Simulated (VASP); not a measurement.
# Te2Pt (P-3m1) in VASP: single point with B3LYP

Aim: the single point of Te2Pt with B3LYP.

Everything below comes from runs of VASP 6.6.1. Logs are shortened: lines on timing, memory, paths and dates and some standing lists are left out, and cuts for length are marked.

### Step 1. The cell of the first run

The structure is trigonal, space group P-3m1 (No. 164). The conventional cell has a = 4.010 Å, b = 4.010 Å, c = 5.201 Å, α = 90.00°, β = 90.00°, γ = 120.00°. Pt (site symmetry -3m) has 6 Te at 2.66 Å within 3.5 Å. Te (site symmetry 3m) has 3 Pt at 2.66 Å and 6 Te at 3.48 Å within 3.5 Å.

### Step 2. Single point, B3LYP

Contents of POSCAR:

```
Te2Pt
1.0
    4.0100000000      0.0000000000      0.0000000000
   -2.0050000000      3.4727618692      0.0000000000
    0.0000000000      0.0000000000      5.2010000000
Pt Te
1 2
Direct
    0.0000000000      0.0000000000      0.0000000000
    0.6666666667      0.3333333333      0.7500000000
    0.3333333333      0.6666666667      0.2500000000
```

Contents of INCAR.step1:

```
SYSTEM = Te2Pt
PREC     = Accurate       ! precision mode
ENCUT    = 400            ! plane-wave cutoff, eV
EDIFF    = 1E-5           ! SCF threshold, eV
ISMEAR   = -1             ! smearing method
SIGMA    = 0.05           ! smearing width, eV
LREAL    = .False.        ! projectors in reciprocal space
LASPH    = .True.         ! aspherical terms in the spheres
NELM     = 120            ! most SCF steps
ALGO     = Normal         ! electronic algorithm
ISIF     = 2              ! what is computed and relaxed
LWAVE    = .True.         ! write WAVECAR
LCHARG   = .False.        ! write CHGCAR
NBANDS   = 18             ! bands
GGA      = PE             ! functional
GGA_COMPAT= .False.
```

Contents of INCAR.step2:

```
SYSTEM = Te2Pt
PREC     = Accurate       ! precision mode
ENCUT    = 400            ! plane-wave cutoff, eV
EDIFF    = 1E-6           ! SCF threshold, eV
ISMEAR   = -1             ! smearing method
SIGMA    = 0.05           ! smearing width, eV
LREAL    = .False.        ! projectors in reciprocal space
LASPH    = .True.         ! aspherical terms in the spheres
NELM     = 120            ! most SCF steps
ALGO     = Normal         ! electronic algorithm
ISIF     = 2              ! what is computed and relaxed
LWAVE    = .False.        ! write WAVECAR
LCHARG   = .False.        ! write CHGCAR
GGA      = B3             ! functional
LHFCALC  = .True.         ! exact exchange
AEXX     = 0.2            ! exact-exchange fraction
AGGAX    = 0.72         
AGGAC    = 0.81         
ALDAC    = 0.19         
PRECFOCK = Normal       
NBANDS   = 18             ! bands
ISTART   = 1            
GGA_COMPAT= .False.
```

Contents of KPOINTS:

```
Automatic mesh
0
Gamma
  4 4 3
  0 0 0
```

Potentials or basis: VASP PAW PBE potentials, release 64 (Pt, Te).

Command:

```console
> cat potpaw_PBE.64/Pt/POTCAR potpaw_PBE.64/Te/POTCAR > POTCAR
> cp INCAR.step1 INCAR
> mpirun -np 1 vasp_std > vasp.out
> cp INCAR.step2 INCAR
> mpirun -np 1 vasp_std > vasp.out
```

OUTCAR:

```text
SYSTEM = Te2Pt
   PREC = Accurate
   ENCUT = 400
   EDIFF = 1E-6
   ISMEAR = -1
   LREAL = .False.
   LASPH = .True.
   NELM = 120
   ISIF = 2
   GGA = B3
   LHFCALC = .True.
   AEXX = 0.2
   PRECFOCK = Normal
   ISTART = 1

 ion  position               nearest neighbor table
   1  0.000  0.000  0.000-   2 2.66   3 2.66   2 2.66   3 2.66   2 2.66   3 2.66
   2  0.667  0.333  0.750-   1 2.66   1 2.66   1 2.66   3 3.48   3 3.48   3 3.48   3 3.48   3 3.48
                             3 3.48
   3  0.333  0.667  0.250-   1 2.66   1 2.66   1 2.66   2 3.48   2 3.48   2 3.48   2 3.48   2 3.48
                             2 3.48

  LATTYP: Found a hexagonal cell.
 ALAT       =     4.0100000000
 C/A-ratio  =     1.2970074813

  Lattice vectors:

 A1 = (   4.0100000000,   0.0000000000,   0.0000000000)
 A2 = (  -2.0050000000,   3.4727618692,   0.0000000000)
 A3 = (   0.0000000000,   0.0000000000,   5.2010000000)

Analysis of symmetry for initial positions (statically):
=====================================================================
 Subroutine PRICEL returns:
 Original cell was already a primitive cell.

 Routine SETGRP: Setting up the symmetry group for a
 hexagonal supercell.

 Subroutine GETGRP returns: Found 12 space group operations
 (whereof 12 operations were pure point group operations)
 out of a pool of 24 trial point group operations.

The static configuration has the point symmetry D_3d.

Analysis of symmetry for dynamics (positions and initial velocities):
=====================================================================
 Subroutine PRICEL returns:
 Original cell was already a primitive cell.

 Routine SETGRP: Setting up the symmetry group for a
 hexagonal supercell.

 Subroutine GETGRP returns: Found 12 space group operations
 (whereof 12 operations were pure point group operations)
 out of a pool of 24 trial point group operations.

The dynamic configuration has the point symmetry D_3d.

 Subroutine INISYM returns: Found 12 space group operations
 (whereof 12 operations are pure point group operations),
 and found     1 'primitive' translations

----------------------------------------------------------------------------------------

                                     Primitive cell

  volume of cell :      72.4280

  direct lattice vectors                    reciprocal lattice vectors
     4.010000000  0.000000000  0.000000000     0.249376559  0.143977623  0.000000000
    -2.005000000  3.472761869  0.000000000     0.000000000  0.287955246  0.000000000
     0.000000000  0.000000000  5.201000000     0.000000000  0.000000000  0.192270717

  length of vectors
     4.010000000  4.010000000  5.201000000     0.287955246  0.287955246  0.192270717

  position of ions in fractional coordinates (direct lattice)
     0.000000000  0.000000000  0.000000000
     0.666666667  0.333333333  0.750000000
     0.333333333  0.666666667  0.250000000

  ion indices of the primitive-cell ions
   primitive index   ion index
                 1           1
                 2           2
                 3           3

----------------------------------------------------------------------------------------

 KPOINTS: Automatic mesh

Automatic generation of k-mesh.
 Grid dimensions read from file:
 generate k-points for:    4    4    3

 Generating k-lattice:

  Cartesian coordinates                     Fractional coordinates (reciprocal lattice)
     0.062344140  0.035994406  0.000000000     0.250000000  0.000000000  0.000000000
     0.000000000  0.071988812  0.000000000     0.000000000  0.250000000  0.000000000
     0.000000000  0.000000000  0.064090239     0.000000000  0.000000000  0.333333333

  Length of vectors
     0.071988812  0.071988812  0.064090239

  Shift w.r.t. Gamma in fractional coordinates (k-lattice)
     0.000000000  0.000000000  0.000000000

 Subroutine IBZKPT returns following result:
 ===========================================

 Found      9 irreducible k-points:

 Following reciprocal coordinates:
            Coordinates               Weight
  0.000000  0.000000  0.000000      1.000000
  0.250000 -0.000000  0.000000      6.000000
  0.500000 -0.000000  0.000000      3.000000
  0.250000  0.250000  0.000000      6.000000
  0.000000  0.000000  0.333333      2.000000
  0.250000 -0.000000  0.333333      6.000000
  0.000000  0.250000  0.333333      6.000000
  0.500000 -0.000000  0.333333      6.000000
  0.250000  0.250000  0.333333     12.000000
   k-points           NKPTS =      9   k-points in BZ     NKDIM =     48   number of bands    NBANDS=     18
   number of dos      NEDOS =    301   number of ions     NIONS =      3
   total plane-waves  NPLWV =  28224
   dimension x,y,z NGX =    28 NGY =   28 NGZ =   36
   dimension x,y,z NGXF=    56 NGYF=   56 NGZF=   72
   ions per type =               1   2
   NGX,Y,Z   is equivalent  to a cutoff of  11.61, 11.61, 11.51 a.u.
   NGXF,Y,Z  is equivalent  to a cutoff of  23.22, 23.22, 23.01 a.u.
 SYSTEM =  Te2Pt
   PREC   = accura    normal or accurate (medium, high low for compatibility)
   ISTART =      1    job   : 0-new  1-cont  2-samecut
   ICHARG =      0    charge: 1-file 2-atom 10-const
   ISPIN  =      1    spin polarized calculation?
   LNONCOLLINEAR =      F non collinear calculations
   LSORBIT =      F    spin-orbit coupling
   LASPH  =      T    aspherical Exc in radial PAW
   ENCUT  =  400.0 eV  29.40 Ry    5.42 a.u.   6.54  6.54  8.48*2*pi/ulx,y,z
   NELM   =    120;   NELMIN=  2; NELMDL=  0     # of ELM steps
   EDIFF  = 0.1E-05   stopping-criterion for ELM
   LREAL  =      F    real-space projection
   EDIFFG = 0.1E-04   stopping-criterion for IOM
   NSW    =      0    number of steps for IOM
   IBRION =     -1    ionic relax: 0-MD 1-quasi-New 2-CG
   NFREE  =      0    steps in history (QN), initial steepest desc. (CG)
   ISIF   =      2    stress and relaxation
   ISYM   =      3    0-nonsym 1-usesym 2-fastsym
   POTIM  = 0.5000    time-step for ionic-motion
   TEBEG  =    0.0;   TEEND  =   0.0 temperature during run
   PSTRESS=    0.0 pullay stress
   NELECT =      22.0000    total number of electrons
   NUPDOWN=      -1.0000    fix difference up-down
   EMIN   =  10.00;   EMAX   =-10.00  energy-range for DOS
   EFERMI =   0.00;   METHOD = LEGACY
   ISMEAR =    -1;   SIGMA  =   0.05  broadening in eV -4-tet -1-fermi 0-gaus
   EFERMI_NEDOS =   21; number of points for ismear=-14 and -15
   IALGO  =     38    algorithm
   IMIX   =      1    mixing-type and parameters
     AMIX     =   0.40;   BMIX     =  1.00
     AMIX_MAG =   1.60;   BMIX_MAG =  1.00
  volume/ion in A,a.u.               =      24.14       162.92
  Fermi-wavevector in a.u.,A,eV,Ry     =   1.100475  2.079597 16.477281  1.211046
  Thomas-Fermi vector in A             =   2.236887
   LORBIT       =      0    0 simple, 1 ext, 2 COOP (PROOUT), +10 PAW based schemes
   GGA     = B3    functional components
   LHFCALC =     T    Hartree Fock is set to
   PRECFOCK=normal    Normal, Fast or Accurate (Low or Medium for compatibility)
   ENCUT4O =  -1.0   cutoff for four orbital integrals eV
   NKREDX  =     1    reduce k-point grid by
   NKREDY  =     1    reduce k-point grid by
   NKREDZ  =     1    reduce k-point grid by
   AEXX    =    0.2000 exact exchange contribution
   HFSCREEN=    0.0000 screening length (either q_TF or 0.3 A-1)
   HFSCREENC=   0.0000 screening length for correlation (either q_TF or 0.3 A-1)
   ENCUTFOCK=  -1.0 apply spherical cutoff to Coloumb kernel
   IVDW    =     0    specifies the selected vdW correction
   LEPSILON=     F    determine dielectric tensor
   LRPA    =     F    only Hartree local field effects (RPA)
 non-spin polarized calculation
  energy-cutoff  :      400.00
  volume of cell :       72.43
 maximum number of plane-waves:      1337
 NGX is ok and might be reduce to    28

 number of electron      21.9999999 magnetization

 Free energy of the ion-electron system (eV)
  ---------------------------------------------------
  ext. energy  EPLUGINS =         0.00000000
  ---------------------------------------------------
  free energy    TOTEN  =       -14.74315061 eV

  energy without entropy =      -14.73722592  energy(sigma->0) =      -14.74018826

 E-fermi :   9.5224     XC(G=0):  -8.3425

 val. band max:        8.3928535951   @ k =   0.0000   0.2500   0.3333
 cond. band min:       9.6046046888   @ k =   0.2500   0.2500   0.0000
 fundamental gap:      1.2117510937
 Fermi energy:         9.5224072475

 k-point     1 :       0.0000    0.0000    0.0000
  band No.  band energies     occupation
      1      -6.7485      2.00000
      2      -2.9416      2.00000
      3       1.1007      2.00000
      4       1.9520      2.00000
      5       1.9520      2.00000
      6       3.9743      2.00000
[... 10 lines left out ...]
     17      15.8557      0.00000
     18      19.5766      0.00000

 k-point     2 :       0.2500   -0.0000    0.0000
  band No.  band energies     occupation
      1      -6.0230      2.00000
      2      -3.3795      2.00000
      3       1.8489      2.00000
      4       2.3514      2.00000
      5       2.4609      2.00000
      6       3.3568      2.00000
[... 10 lines left out ...]
     17      16.8675      0.00000
     18      16.9897      0.00000

 k-point     3 :       0.5000   -0.0000    0.0000
  band No.  band energies     occupation
      1      -4.5849      2.00000
      2      -4.2905      2.00000
      3       1.1223      2.00000
      4       2.7123      2.00000
      5       2.9973      2.00000
      6       4.2080      2.00000
[... 10 lines left out ...]
     17      15.8448      0.00000
     18      20.5421      0.00000

 k-point     4 :       0.2500    0.2500    0.0000
  band No.  band energies     occupation
      1      -4.8851      2.00000
      2      -3.9018      2.00000
      3       1.6818      2.00000
      4       2.4339      2.00000
      5       2.4924      2.00000
      6       3.1894      2.00000
[... 10 lines left out ...]
     17      18.4098      0.00000
     18      19.1639      0.00000

 k-point     5 :       0.0000    0.0000    0.3333
  band No.  band energies     occupation
      1      -6.2654      2.00000
      2      -4.2407      2.00000
      3       2.0149      2.00000
      4       2.0149      2.00000
      5       2.6731      2.00000
      6       3.9447      2.00000
[... 10 lines left out ...]
     17      15.5196      0.00000
     18      17.9080      0.00000

 k-point     6 :       0.2500   -0.0000    0.3333
  band No.  band energies     occupation
      1      -5.5483      2.00000
      2      -4.2054      2.00000
      3       1.6304      2.00000
      4       2.4221      2.00000
      5       2.8463      2.00000
      6       3.6357      2.00000
[... 10 lines left out ...]
     17      16.8372      0.00000
     18      17.6038      0.00000

 k-point     7 :       0.0000    0.2500    0.3333
  band No.  band energies     occupation
      1      -5.6056      2.00000
      2      -4.0755      2.00000
      3       1.4472      2.00000
      4       2.2817      2.00000
      5       2.7109      2.00000
      6       3.4367      2.00000
[... 10 lines left out ...]
     17      18.0982      0.00000
     18      18.5604      0.00000

 k-point     8 :       0.5000   -0.0000    0.3333
  band No.  band energies     occupation
      1      -4.5549      2.00000
      2      -4.1248      2.00000
      3       0.7046      2.00000
      4       2.5031      2.00000
      5       2.5292      2.00000
      6       3.6517      2.00000
[... 10 lines left out ...]
     17      18.3124      0.00000
     18      18.8383      0.00000

 k-point     9 :       0.2500    0.2500    0.3333
  band No.  band energies     occupation
      1      -4.6107      2.00000
      2      -4.1004      2.00000
      3       1.5182      2.00000
      4       1.7755      2.00000
      5       2.7620      2.00000
      6       3.4319      2.00000
[... 10 lines left out ...]
     17      17.4393      0.00000
     18      17.8131      0.00000

------------------------ aborting loop because EDIFF is reached ----------------------------------------

  FORCE on cell =-STRESS in cart. coord.  units (eV):
  Direction    XX          YY          ZZ          XY          YZ          ZX
  --------------------------------------------------------------------------------------
  -------------------------------------------------------------------------------------
  Total        5.4883068      5.4883068      4.6599375      0.0000000      0.0000000      0.0000000
  in kB      121.4067216    121.4067216    103.0823811      0.0000000      0.0000000      0.0000000
  external PRESSURE =     115.2986081 kB  Pullay stress =       0.0000000 kB

 VOLUME and BASIS-vectors are now :
 -----------------------------------------------------------------------------
  energy-cutoff  :      400.00
  volume of cell :       72.43
      direct lattice vectors                 reciprocal lattice vectors
     4.010000000  0.000000000  0.000000000     0.249376559  0.143977623  0.000000000
    -2.005000000  3.472761869  0.000000000     0.000000000  0.287955246  0.000000000
     0.000000000  0.000000000  5.201000000     0.000000000  0.000000000  0.192270717

 POSITION                                       TOTAL-FORCE (eV/Angst)
 -----------------------------------------------------------------------------------
      0.00000      0.00000      0.00000        -0.000000      0.000000      0.000000
      2.00500      1.15759      3.90075         0.000000      0.000000     -0.882210
     -0.00000      2.31517      1.30025         0.000000      0.000000      0.882210
 -----------------------------------------------------------------------------------
    total drift:                                0.000005      0.000001     -0.000000

  FREE ENERGIE OF THE ION-ELECTRON SYSTEM (eV)
  ---------------------------------------------------
  free  energy   TOTEN  =       -14.7431506057 eV

  energy  without entropy=      -14.7372259167  energy(sigma->0) =      -14.74018826
```

Run time: 19 min. Hardware: 1 thread of Intel Xeon 8259CL, shared host; peak memory 0.18 GiB.

What came out:

- Free energy: -14.7432 eV
- Pressure: 11.5 GPa
- Largest force: 0.882 eV/Å
- Band gap on the k mesh: zero (bands 11 and 12 overlap by 1.06 eV)

Forces on the atoms (eV/Å):
```
Pt   0.000  0.000  0.000
Te   0.000  0.000 -0.882
Te   0.000  0.000  0.882
```

Caveat: the k points lie up to 0.45 Å⁻¹ apart, too coarse for converged energies and pressures of a metal; the PAW data sets were made with another functional, which shifts forces and pressure a little; spin-orbit coupling is left out, which moves the levels of the heavy elements.

The gap in the log of VASP goes by the Fermi energy; the results here count the filled bands.